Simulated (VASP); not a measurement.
# NdZrS2 (P-6m2) in VASP: a series of runs

The runs below take NdZrS2 through single point, with PBE.

Program: VASP 6.6.1. These are calculated values, not measurements. Logs are shortened: lines on timing, memory, paths and dates and some standing lists are left out, and cuts for length are marked.

### Step 1. The cell of the first run

The structure is hexagonal, space group P-6m2 (No. 187). Conventional cell: a = 3.584 Å, b = 3.584 Å, c = 7.258 Å, α = 90.00°, β = 90.00°, γ = 120.00°. Nd (site symmetry -6m2) has 6 S at 2.88 Å and 6 Nd at 3.58 Å and 2 Zr at 3.63 Å within 3.8 Å. Within 3.7 Å of Zr (site symmetry -6m2) lie 6 S at 2.63 Å and 6 Zr at 3.58 Å and 2 Nd at 3.63 Å. Within 3.6 Å of S (site symmetry 3m) lie 3 Zr at 2.63 Å and 3 Nd at 2.88 Å and 7 S at 3.25 to 3.58 Å.

### Step 2. Single point, PBE (20.18 Å³/atom)

Contents of INCAR:

```
SYSTEM = NdZrS2
  ALGO = Normal
  EDIFF = 1E-6
  ENCUT = 500
  GGA = PE
  GGA_COMPAT = .False.
  ISIF = 2
  ISMEAR = 0
  LASPH = .True.
  LCHARG = .False.
  LMAXMIX = 6
  LREAL = .False.
  LWAVE = .False.
  NBANDS = 26
  NELM = 200
  PREC = Accurate
  SIGMA = 0.1
```

Contents of KPOINTS:

```
k-points
0
Gamma
  12 12 6
  0 0 0
```

Contents of POSCAR:

```
NdZrS2
1.0
    3.5838734025      0.0000000000      0.0000000000
   -1.7919367012      3.1037254106      0.0000000000
    0.0000000000      0.0000000000      7.2584499148
Nd Zr S
1 1 2
Direct
    0.6666666667      0.3333333333      0.5000000000
    0.6666666667      0.3333333333      0.0000000000
    0.3333333333      0.6666666667      0.2237334811
    0.3333333333      0.6666666667      0.7762665189
```

Potentials or basis: VASP PAW PBE potentials, release 64 (Nd_3, Zr_sv, S), 4f in core.

Command:

```console
$ cat potpaw_PBE.64/Nd_3/POTCAR potpaw_PBE.64/Zr_sv/POTCAR potpaw_PBE.64/S/POTCAR > POTCAR
$ mpirun -np 1 vasp_std > vasp.out
```

OUTCAR:

```text
SYSTEM = NdZrS2
   EDIFF = 1E-6
   ENCUT = 500
   GGA = PE
   ISIF = 2
   ISMEAR = 0
   LASPH = .True.
   LREAL = .False.
   NELM = 200
   PREC = Accurate

 ion  position               nearest neighbor table
   1  0.667  0.333  0.500-   3 2.88   4 2.88   3 2.88   4 2.88   3 2.88   4 2.88   2 3.63   2 3.63

   2  0.667  0.333  0.000-   3 2.63   4 2.63   3 2.63   4 2.63   3 2.63   4 2.63   1 3.63   1 3.63

   3  0.333  0.667  0.224-   2 2.63   2 2.63   2 2.63   1 2.88   1 2.88   1 2.88
   4  0.333  0.667  0.776-   2 2.63   2 2.63   2 2.63   1 2.88   1 2.88   1 2.88

  LATTYP: Found a hexagonal cell.
 ALAT       =     3.5838734025
 C/A-ratio  =     2.0253086813

  Lattice vectors:

 A1 = (   3.5838734025,   0.0000000000,   0.0000000000)
 A2 = (  -1.7919367012,   3.1037254106,   0.0000000000)
 A3 = (   0.0000000000,   0.0000000000,   7.2584499148)

Analysis of symmetry for initial positions (statically):
=====================================================================
 Subroutine PRICEL returns:
 Original cell was already a primitive cell.

 Routine SETGRP: Setting up the symmetry group for a
 hexagonal supercell.

 Subroutine GETGRP returns: Found 12 space group operations
 (whereof 12 operations were pure point group operations)
 out of a pool of 24 trial point group operations.

The static configuration has the point symmetry D_3h.

Analysis of symmetry for dynamics (positions and initial velocities):
=====================================================================
 Subroutine PRICEL returns:
 Original cell was already a primitive cell.

 Routine SETGRP: Setting up the symmetry group for a
 hexagonal supercell.

 Subroutine GETGRP returns: Found 12 space group operations
 (whereof 12 operations were pure point group operations)
 out of a pool of 24 trial point group operations.

The dynamic configuration has the point symmetry D_3h.

 Subroutine INISYM returns: Found 12 space group operations
 (whereof 12 operations are pure point group operations),
 and found     1 'primitive' translations

----------------------------------------------------------------------------------------

                                     Primitive cell

[... 90 lines left out ...]
   LSORBIT =      F    spin-orbit coupling
   LASPH  =      T    aspherical Exc in radial PAW
   ENCUT  =  500.0 eV  36.75 Ry    6.06 a.u.   6.53  6.53 13.23*2*pi/ulx,y,z
   NELM   =    200;   NELMIN=  2; NELMDL= -5     # of ELM steps
   EDIFF  = 0.1E-05   stopping-criterion for ELM
   LREAL  =      F    real-space projection
   EDIFFG = 0.1E-04   stopping-criterion for IOM
   NSW    =      0    number of steps for IOM
   IBRION =     -1    ionic relax: 0-MD 1-quasi-New 2-CG
   NFREE  =      0    steps in history (QN), initial steepest desc. (CG)
   ISIF   =      2    stress and relaxation
   ISYM   =      2    0-nonsym 1-usesym 2-fastsym
   POTIM  = 0.5000    time-step for ionic-motion
   TEBEG  =    0.0;   TEEND  =   0.0 temperature during run
   PSTRESS=    0.0 pullay stress
   NELECT =      35.0000    total number of electrons
   NUPDOWN=      -1.0000    fix difference up-down
   EMIN   =  10.00;   EMAX   =-10.00  energy-range for DOS
   EFERMI =   0.00;   METHOD = LEGACY
   ISMEAR =     0;   SIGMA  =   0.10  broadening in eV -4-tet -1-fermi 0-gaus
   EFERMI_NEDOS =   21; number of points for ismear=-14 and -15
   IALGO  =     38    algorithm
   IMIX   =      4    mixing-type and parameters
     AMIX     =   0.40;   BMIX     =  1.00
     AMIX_MAG =   1.60;   BMIX_MAG =  1.00
  volume/ion in A,a.u.               =      20.18       136.21
  Fermi-wavevector in a.u.,A,eV,Ry     =   1.238999  2.341368 20.886550  1.535118
  Thomas-Fermi vector in A             =   2.373501
   LORBIT       =      0    0 simple, 1 ext, 2 COOP (PROOUT), +10 PAW based schemes
   GGA     = PE    functional components
   LHFCALC =     F    Hartree Fock is set to
   AEXX    =    0.0000 exact exchange contribution
   IVDW    =     0    specifies the selected vdW correction
   LEPSILON=     F    determine dielectric tensor
   LRPA    =     F    only Hartree local field effects (RPA)
 non-spin polarized calculation
 Gauss-broadening in eV      SIGMA  =   0.10
  energy-cutoff  :      500.00
  volume of cell :       80.74
 maximum number of plane-waves:      2091
 NGX is ok and might be reduce to    28
   NGX = 13   NGY = 13   NGZ = 27

 number of electron      34.9999998 magnetization

 Free energy of the ion-electron system (eV)
  ---------------------------------------------------
  ext. energy  EPLUGINS =         0.00000000
  ---------------------------------------------------
  free energy    TOTEN  =       -28.20251956 eV

  energy without entropy =      -28.18627763  energy(sigma->0) =      -28.19439860

 E-fermi :   7.7214     XC(G=0): -10.9132

 val. band max:        7.7138349580   @ k =   0.0833   0.0000   0.5000
 cond. band min:       7.7217269336   @ k =   0.2500   0.1667   0.1667
 fundamental gap:      0.0078919757
 Fermi energy:         7.7213560705

 k-point     1 :       0.0000    0.0000    0.0000
  band No.  band energies     occupation
      1     -41.5150      2.00000
      2     -30.1575      2.00000
      3     -19.6785      2.00000
      4     -19.4439      2.00000
      5     -19.4439      2.00000
      6     -11.7330      2.00000
[... 685 lines left out ...]
     25      12.1000      0.00000
     26      12.8795      0.00000

 [... further k-points ...]

------------------------ aborting loop because EDIFF is reached ----------------------------------------

  FORCE on cell =-STRESS in cart. coord.  units (eV):
  Direction    XX          YY          ZZ          XY          YZ          ZX
  --------------------------------------------------------------------------------------
  -------------------------------------------------------------------------------------
  Total        1.6494603      1.6494603      1.6856768      0.0000000      0.0000000      0.0000000
  in kB       32.7320054     32.7320054     33.4506891      0.0000000      0.0000000      0.0000000
  external PRESSURE =      32.9715666 kB  Pullay stress =       0.0000000 kB

 VOLUME and BASIS-vectors are now :
 -----------------------------------------------------------------------------
  energy-cutoff  :      500.00
  volume of cell :       80.74
      direct lattice vectors                 reciprocal lattice vectors
     3.583873403  0.000000000  0.000000000     0.279027713  0.161096725  0.000000000
    -1.791936701  3.103725411  0.000000000     0.000000000  0.322193451  0.000000000
     0.000000000  0.000000000  7.258449915     0.000000000  0.000000000  0.137770462

 POSITION                                       TOTAL-FORCE (eV/Angst)
 -----------------------------------------------------------------------------------
      1.79194      1.03458      3.62922        -0.000000      0.000000      0.000000
      1.79194      1.03458      0.00000        -0.000000     -0.000000      0.000000
     -0.00000      2.06915      1.62396         0.000000      0.000000      0.002157
     -0.00000      2.06915      5.63449         0.000000     -0.000000     -0.002157
 -----------------------------------------------------------------------------------
    total drift:                               -0.000000      0.000000      0.000000

  FREE ENERGIE OF THE ION-ELECTRON SYSTEM (eV)
  ---------------------------------------------------
  free  energy   TOTEN  =       -28.2025195616 eV

  energy  without entropy=      -28.1862776307  energy(sigma->0) =      -28.19439860
```

OSZICAR:

```text
N       E                     dE             d eps       ncg     rms          rms(c)
DAV:   1     0.267878177255E+03    0.26788E+03   -0.16712E+04  3952   0.123E+03
DAV:   2    -0.980166099184E+01   -0.27768E+03   -0.26931E+03  4652   0.329E+02
DAV:   3    -0.288106239706E+02   -0.19009E+02   -0.18821E+02  6476   0.733E+01
DAV:   4    -0.299127247830E+02   -0.11021E+01   -0.10992E+01  5624   0.148E+01
DAV:   5    -0.299453447677E+02   -0.32620E-01   -0.32616E-01  5932   0.215E+00    0.160E+01
DAV:   6    -0.287598709947E+02    0.11855E+01   -0.19398E+01  4676   0.128E+01    0.897E+00
DAV:   7    -0.282282018146E+02    0.53167E+00   -0.27431E+00  5366   0.657E+00    0.586E+00
DAV:   8    -0.282177292112E+02    0.10473E-01   -0.29763E-01  5938   0.285E+00    0.951E-01
DAV:   9    -0.282074757629E+02    0.10253E-01   -0.17724E-01  5292   0.143E+00    0.565E-01
DAV:  10    -0.282026725485E+02    0.48032E-02   -0.37725E-02  4880   0.688E-01    0.178E-01
DAV:  11    -0.282026931983E+02   -0.20650E-04   -0.54462E-03  5496   0.288E-01    0.994E-02
DAV:  12    -0.282025149604E+02    0.17824E-03   -0.82447E-04  4998   0.117E-01    0.250E-02
DAV:  13    -0.282025200251E+02   -0.50646E-05   -0.73146E-05  5922   0.380E-02    0.137E-02
DAV:  14    -0.282025215631E+02   -0.15380E-05   -0.23535E-05  4910   0.183E-02    0.849E-03
DAV:  15    -0.282025194716E+02    0.20914E-05   -0.96520E-06  4258   0.100E-02    0.181E-03
DAV:  16    -0.282025195616E+02   -0.89965E-07   -0.20109E-07  2446   0.220E-03
   1 F= -.28202520E+02 E0= -.28194399E+02  d E =-.162419E-01
```

It took 84 s on 1 thread of Intel Xeon Platinum 8559C (Emerald Rapids), shared host; peak memory 0.3 GiB.

What came out:

```yaml
Free_energy: -28.2025 eV
Pressure: 3.3 GPa
Band_gap_on_the_k_mesh: zero (an odd number of electrons rules out a gap without spin polarisation)
```

Forces on the atoms (eV/Å):
```
Nd   0.000  0.000  0.000
Zr   0.000  0.000  0.000
S    0.000  0.000  0.002
S    0.000  0.000 -0.002
```

Caveat: the cell stands under pressure; spin-orbit coupling is left out, which moves the levels of the heavy elements; the 4f electrons are frozen in the core, so they carry no moment and show no levels; the run has no spin polarisation.

### Step 3. Single point, PBE

This run uses another cell than the first one, of 20.81 Å³/atom.

Contents of INCAR:

```
SYSTEM = NdZrS2
PREC = Accurate
ENCUT = 500
EDIFF = 1E-6
ISMEAR = 0
SIGMA = 0.1
LREAL = .False.
LASPH = .True.
NELM = 200
ALGO = Normal
ISIF = 2
LWAVE = .False.
LCHARG = .False.
GGA = PE
NBANDS = 26
GGA_COMPAT = .False.
LMAXMIX = 6
```

Contents of KPOINTS:

```
Automatic mesh
0
Gamma
  12 12 6
  0 0 0
```

Contents of POSCAR:

```
NdZrS2
1.0
    3.6262103527      0.0000000000      0.0000000000
   -1.8131051763      3.1403902849      0.0000000000
    0.0000000000      0.0000000000      7.3092275676
Nd Zr S
1 1 2
Direct
    0.6666666667      0.3333333333      0.5000000000
    0.6666666667      0.3333333333      0.0000000000
    0.3333333333      0.6666666667      0.2229939308
    0.3333333333      0.6666666667      0.7770060692
```

Potentials or basis: VASP PAW PBE potentials, release 64 (Nd_3, Zr_sv, S), 4f in core.

Command:

```console
$ cat potpaw_PBE.64/Nd_3/POTCAR potpaw_PBE.64/Zr_sv/POTCAR potpaw_PBE.64/S/POTCAR > POTCAR
$ mpirun -np 1 vasp_std > vasp.out
```

Wall time 88 s (1 thread of Intel Xeon Platinum 8559C (Emerald Rapids), shared host); peak memory 0.3 GiB.

The run converged. Its results:

```
Free energy            : -28.2286 eV
Pressure               : 0.0 GPa
Largest force          : 0.003 eV/Å
Band gap on the k mesh : zero (an odd number of electrons rules out a gap without spin polarisation)
```

Forces in eV/Å, atoms in the order of the input:
```
Nd   0.000  0.000  0.000
Zr   0.000  0.000  0.000
S    0.000  0.000  0.003
S    0.000  0.000 -0.003
```

Stress tensor (GPa, compression positive):
```
0.02 0.00 0.00
0.00 0.02 0.00
0.00 0.00 0.11
```

Levels at points of the mesh, in eV from the Fermi level:
```
           k point  band 15  band 16  band 17  band 18  band 19  band 20  band 21  band 22
(0.00, 0.00, 0.00)    -3.00    -2.68    -1.88     0.70     0.70     1.73     2.01     2.01
(0.50, 0.00, 0.00)    -3.95    -3.01    -1.53     0.05     2.19     2.89     2.95     3.04
(0.00, 0.00, 0.50)    -3.01    -3.01     0.10     0.38     0.92     0.92     1.19     1.19
(0.50, 0.00, 0.50)    -3.81    -3.54    -0.61    -0.30     1.91     2.06     2.62     3.38
```

Caveat: spin-orbit coupling is left out, which moves the levels of the heavy elements; the 4f electrons are frozen in the core, so they carry no moment and show no levels; the run has no spin polarisation. With open d or f shells a metallic result of PBE can be an artefact of self-interaction; +U or a hybrid may open a gap.

(Continued in part 2 of 2.)
